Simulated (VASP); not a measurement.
# NiH3 (Fm-3m) in VASP: further runs

The runs below take NiH3 through single point, relaxation of cell and atoms, with PBE.

Program: VASP 6.6.1. These are calculated values, not measurements. Logs are shortened: lines on timing, memory, paths and dates and some standing lists are left out, and cuts for length are marked.

### 1 The cell of the first run

The structure is cubic, space group Fm-3m (No. 225). The conventional cell has a = 5.446 Å, b = 5.446 Å, c = 5.446 Å, α = 90.00°, β = 90.00°, γ = 90.00°. Within 3.1 Å of Ni (site symmetry m-3m) lie 14 H at 2.36 to 2.72 Å. H (site symmetry -43m) has 4 Ni at 2.36 Å and 10 H at 2.36 to 2.72 Å within 3.1 Å. H (site symmetry m-3m) has 8 H at 2.36 Å and 6 Ni at 2.72 Å within 3.1 Å.

The cell was generated, and may not be a known phase.

### 2 Single point, PBE, collinear spin, ferromagnetic start

INCAR

```
ALGO = Normal
EDIFF = 1E-6
ENCUT = 600
GGA = PE
GGA_COMPAT = False
ISIF = 2
ISMEAR = 0
ISPIN = 2
LASPH = True
LCHARG = True
LELF = True
LMAXMIX = 4
LORBIT = 11
LREAL = False
LVHAR = True
LWAVE = False
MAGMOM = 2 0 0 0
NBANDS = 18
NELM = 200
PREC = Accurate
SIGMA = 0.1
```

KPOINTS

```
k-points
0
Gamma
  6 6 6
```

POSCAR

```
NiH3
1.0
    0.0000000000      2.7230872000      2.7230872000
    2.7230872000      0.0000000000      2.7230872000
    2.7230872000      2.7230872000      0.0000000000
Ni H
1 3
Direct
    0.0000000000      0.0000000000      0.0000000000
    0.2500000000      0.2500000000      0.2500000000
    0.7500000000      0.7500000000      0.7500000000
    0.5000000000      0.5000000000      0.5000000000
```

Potentials or basis: VASP PAW PBE potentials, release 64 (Ni, H).

Command:

```console
cat potpaw_PBE.64/Ni/POTCAR potpaw_PBE.64/H/POTCAR > POTCAR
mpirun -np 1 vasp_std > vasp.out
```

OUTCAR:

```text
EDIFF = 1E-6
   ENCUT = 600
   GGA = PE
   ISIF = 2
   ISMEAR = 0
   ISPIN = 2
   LASPH = True
   LORBIT = 11
   LREAL = False
   NELM = 200
   PREC = Accurate

 ion  position               nearest neighbor table
   1  0.000  0.000  0.000-
   2  0.250  0.250  0.250-
   3  0.750  0.750  0.750-
   4  0.500  0.500  0.500-

  LATTYP: Found a face centered cubic cell.
 ALAT       =     5.4461744000

  Lattice vectors:

 A1 = (   0.0000000000,   2.7230872000,   2.7230872000)
 A2 = (   2.7230872000,   0.0000000000,   2.7230872000)
 A3 = (   2.7230872000,   2.7230872000,   0.0000000000)

Analysis of symmetry for initial positions (statically):
=====================================================================
 Subroutine PRICEL returns:
 Original cell was already a primitive cell.

 Routine SETGRP: Setting up the symmetry group for a
 face centered cubic supercell.

 Subroutine GETGRP returns: Found 48 space group operations
 (whereof 48 operations were pure point group operations)
 out of a pool of 48 trial point group operations.

The static configuration has the point symmetry O_h .

Analysis of symmetry for dynamics (positions and initial velocities):
=====================================================================
 Subroutine PRICEL returns:
 Original cell was already a primitive cell.

 Routine SETGRP: Setting up the symmetry group for a
 face centered cubic supercell.

 Subroutine GETGRP returns: Found 48 space group operations
 (whereof 48 operations were pure point group operations)
 out of a pool of 48 trial point group operations.

The dynamic configuration has the point symmetry O_h .

Analysis of structural, dynamic, and magnetic symmetry:
=====================================================================
 Subroutine PRICEL returns:
 Original cell was already a primitive cell.

 Routine SETGRP: Setting up the symmetry group for a
 face centered cubic supercell.

 Subroutine GETGRP returns: Found 48 space group operations
[... 120 lines left out ...]
  Fermi-wavevector in a.u.,A,eV,Ry     =   1.121978  2.120231 17.127490  1.258835
  Thomas-Fermi vector in A             =   2.258635
   LORBIT       =     11    0 simple, 1 ext, 2 COOP (PROOUT), +10 PAW based schemes
   GGA     = PE    functional components
   LHFCALC =     F    Hartree Fock is set to
   AEXX    =    0.0000 exact exchange contribution
   IVDW    =     0    specifies the selected vdW correction
   LEPSILON=     F    determine dielectric tensor
   LRPA    =     F    only Hartree local field effects (RPA)
 spin polarized calculation
 Gauss-broadening in eV      SIGMA  =   0.10
  energy-cutoff  :      600.00
  volume of cell :       40.38
 maximum number of plane-waves:      1363
   NGX = 15   NGY = 15   NGZ = 15

 number of electron      12.9999998 magnetization       0.0018245

 number of electron      12.9999998 magnetization      -0.0037635

 Free energy of the ion-electron system (eV)
  ---------------------------------------------------
  ext. energy  EPLUGINS =         0.00000000
  ---------------------------------------------------
  free energy    TOTEN  =       -10.13538593 eV

  energy without entropy =      -10.12521887  energy(sigma->0) =      -10.13030240

 E-fermi :   0.8411     XC(G=0):  -9.1118

 val. band max:        0.7468176265   @ k =   0.5000   0.5000   0.0000
 cond. band min:       0.8867196963   @ k =   0.5000   0.3333   0.0000
 fundamental gap:      0.1399020698
 Fermi energy:         0.8410775824

 spin component 1

 k-point     1 :       0.0000    0.0000    0.0000
  band No.  band energies     occupation
      1      -6.8791      1.00000
      2      -0.3309      1.00000
      3      -0.3309      1.00000
      4      -0.3309      1.00000
      5      -0.1058      1.00000
      6      -0.1058      1.00000
[... 312 lines left out ...]
      4      -0.0991      1.00000
      5      -0.0059      1.00000
      6       0.2393      1.00000
[... 10 lines left out ...]
     17      20.9853      0.00000
     18      21.3351      0.00000
 Fermi energy:         0.8410775824

 spin component 2

 k-point     1 :       0.0000    0.0000    0.0000
  band No.  band energies     occupation
      1      -6.8798      1.00000
      2      -0.3330      1.00000
      3      -0.3330      1.00000
      4      -0.3330      1.00000
      5      -0.1098      1.00000
      6      -0.1098      1.00000
[... 313 lines left out ...]
      5      -0.0082      1.00000
      6       0.2373      1.00000
[... 10 lines left out ...]
     17      20.9838      0.00000
     18      21.3351      0.00000

------------------------ aborting loop because EDIFF is reached ----------------------------------------

  FORCE on cell =-STRESS in cart. coord.  units (eV):
  Direction    XX          YY          ZZ          XY          YZ          ZX
  --------------------------------------------------------------------------------------
  -------------------------------------------------------------------------------------
  Total       -6.3270355     -6.3270355     -6.3270355     -0.0000000     -0.0000000      0.0000000
  in kB     -251.0130004   -251.0130004   -251.0130004     -0.0000000     -0.0000000      0.0000000
  external PRESSURE =    -251.0130004 kB  Pullay stress =       0.0000000 kB

 VOLUME and BASIS-vectors are now :
 -----------------------------------------------------------------------------
  energy-cutoff  :      600.00
  volume of cell :       40.38
      direct lattice vectors                 reciprocal lattice vectors
     0.000000000  2.723087200  2.723087200    -0.183615126  0.183615126  0.183615126
     2.723087200  0.000000000  2.723087200     0.183615126 -0.183615126  0.183615126
     2.723087200  2.723087200  0.000000000     0.183615126  0.183615126 -0.183615126

 POSITION                                       TOTAL-FORCE (eV/Angst)
 -----------------------------------------------------------------------------------
      0.00000      0.00000      0.00000         0.000000     -0.000000     -0.000000
      1.36154      1.36154      1.36154        -0.000000     -0.000000     -0.000000
      4.08463      4.08463      4.08463         0.000000      0.000000      0.000000
      2.72309      2.72309      2.72309         0.000000     -0.000000     -0.000000
 -----------------------------------------------------------------------------------
    total drift:                                0.000000     -0.000000      0.000000

  FREE ENERGIE OF THE ION-ELECTRON SYSTEM (eV)
  ---------------------------------------------------
  free  energy   TOTEN  =       -10.1353859267 eV

  energy  without entropy=      -10.1252188665  energy(sigma->0) =      -10.13030240

 total charge

# of ion       s       p       d       tot
------------------------------------------
    1        0.208   0.136   8.342   8.686
    2        0.383   0.005   0.000   0.388
    3        0.383   0.005   0.000   0.388
    4        0.334   0.005   0.000   0.338
--------------------------------------------------
tot          1.307   0.150   8.342   9.800

 magnetization (x)

# of ion       s       p       d       tot
------------------------------------------
    1       -0.000  -0.000  -0.003  -0.003
    2        0.000   0.000   0.000   0.000
    3        0.000   0.000   0.000   0.000
    4       -0.001  -0.000   0.000  -0.001
--------------------------------------------------
tot         -0.000  -0.000  -0.003  -0.003
```

OSZICAR:

```text
N       E                     dE             d eps       ncg     rms          rms(c)
DAV:   1     0.452560381736E+02    0.45256E+02   -0.53719E+03  1152   0.741E+02
DAV:   2    -0.907922808144E+01   -0.54335E+02   -0.47918E+02  1190   0.155E+02
DAV:   3    -0.122255387838E+02   -0.31463E+01   -0.29894E+01  1426   0.381E+01
DAV:   4    -0.122654496981E+02   -0.39911E-01   -0.39822E-01  1304   0.379E+00
[... 15 lines left out ...]
DAV:  20    -0.101353689283E+02   -0.46150E-04   -0.52975E-04  1494   0.134E-01    0.136E-02
DAV:  21    -0.101353831801E+02   -0.14252E-04   -0.39992E-04  1442   0.114E-01    0.363E-03
DAV:  22    -0.101353854290E+02   -0.22489E-05   -0.42626E-05  1382   0.370E-02    0.412E-03
DAV:  23    -0.101353859267E+02   -0.49767E-06   -0.29499E-06   904   0.984E-03
   1 F= -.10135386E+02 E0= -.10130302E+02  d E =-.101671E-01  mag=    -0.0012
```

stdout:

```text
POSCAR found type information on POSCAR NiH
 POSCAR found :  2 types and       4 ions
 scaLAPACK will be used
 LDA part: xc-table for (Slater+PW92), standard interpolation
 POSCAR, INCAR and KPOINTS ok, starting setup
 FFT: planning ... GRIDC
 FFT: planning ... GRID_SOFT
 FFT: planning ... GRID
 WAVECAR not read
 entering main loop
```

Wall time 47 s (1 thread of Intel Xeon (Emerald Rapids), shared host); peak memory 0.2 GiB.

What came out:

```yaml
Free_energy: -10.1354 eV
Pressure: -25.1 GPa
Net_moment: 0.00 μB per cell
Valence_electrons_inside_the_program's_atomic_spheres: Ni 8.69; H 0.39, 0.34 (each value once)
```

Caveat: the cell stands under tension; the moments typed at the start vanished in this run.

### 3 Relaxation of cell and atoms, PBE, collinear spin, ferromagnetic start

INCAR

```
SYSTEM = NiH3
ALGO = Normal
EDIFF = 1E-7
EDIFFG = -0.04
ENCUT = 600
GGA = PE
GGA_COMPAT = .False.
IBRION = 2
ISIF = 3
ISMEAR = 0
ISPIN = 2
LASPH = .True.
LCHARG = .False.
LMAXMIX = 4
LORBIT = 11
LREAL = .False.
LWAVE = .False.
MAGMOM = 2 0 0 0
NELM = 200
NELMIN = 4
NSW = 90
PREC = Accurate
SIGMA = 0.1
```

KPOINTS

```
k-points
0
Gamma
  6 6 6
  0 0 0
```

POSCAR is that of step 2.

Potentials or basis: VASP PAW PBE potentials, release 64 (Ni, H).

Command:

```console
cat potpaw_PBE.64/Ni/POTCAR potpaw_PBE.64/H/POTCAR > POTCAR
mpirun -np 1 vasp_std > vasp.out
```

Wall time 2.6 min (1 thread of Intel Xeon 8481C, shared host); peak memory 0.22 GiB.

It converged, with:

```
Free energy                                           : -13.0914 eV
Relaxed volume                                        : 4.98 Å³/atom
Relaxed cell                                          : a = 3.042 Å, b = 3.042 Å, c = 3.042 Å, α = 60.00°, β = 60.00°, γ = 60.00°
Space group after relaxing (to 0.1 Å)                 : Fm-3m (No. 225)
Energy gained by relaxing                             : 739.0 meV/atom
Ionic steps                                           : 7
Pressure after relaxing                               : -0.6 GPa
Net moment                                            : 0.00 μB per cell
Valence electrons inside the program's atomic spheres : Ni 9.31; H 0.50, 0.41 (each value once)
```

The path:
```tsv
step	energy change (eV)	largest force (eV/Å)	pressure (GPa)	volume (Å³)
1	0.0000	0.0000	-25.09	40.38
2	-1.4193	0.0000	-27.46	31.83
3	-1.1410	0.0000	128.34	13.55
4	-2.5817	0.0000	-21.17	24.55
5	-2.8325	0.0000	21.13	17.77
6	-2.9476	0.0000	-4.37	20.44
7	-2.9560	0.0000	-0.59	19.91
```

Final structure:
```
Ni H
1.0
     0.00000    2.15112    2.15112
     2.15112    0.00000    2.15112
     2.15112    2.15112    0.00000
Ni H
1 3
Direct
  0.00000 0.00000 0.00000
  0.25000 0.25000 0.25000
  0.75000 0.75000 0.75000
  0.50000 0.50000 0.50000
```

Levels at points of the mesh, in eV from the Fermi level:
Spin up:
```
           k point  band 4  band 5  band 6  band 7  band 8  band 9
(0.00, 0.00, 0.00)   -3.22   -2.49   -2.49    0.99    4.26   13.14
(0.50, 0.00, 0.00)   -3.24   -2.15   -2.15   -0.78    1.03    9.79
(0.50, 0.50, 0.00)   -2.11   -2.08   -2.08   -0.05    2.92    4.52
```
Spin down:
```
           k point  band 3  band 4  band 5  band 6  band 7  band 8  band 9  band 10
(0.00, 0.00, 0.00)   -3.22   -3.22   -2.49   -2.49    0.99    4.26   13.14    13.14
(0.50, 0.00, 0.00)   -3.24   -3.24   -2.15   -2.15   -0.78    1.03    9.79    10.97
(0.50, 0.50, 0.00)   -6.55   -2.11   -2.08   -2.08   -0.05    2.92    4.52     4.52
```

Caveat: the volume moved by over 15 % at a fixed basis, so the end points are rough; the moments typed at the start vanished in this run.
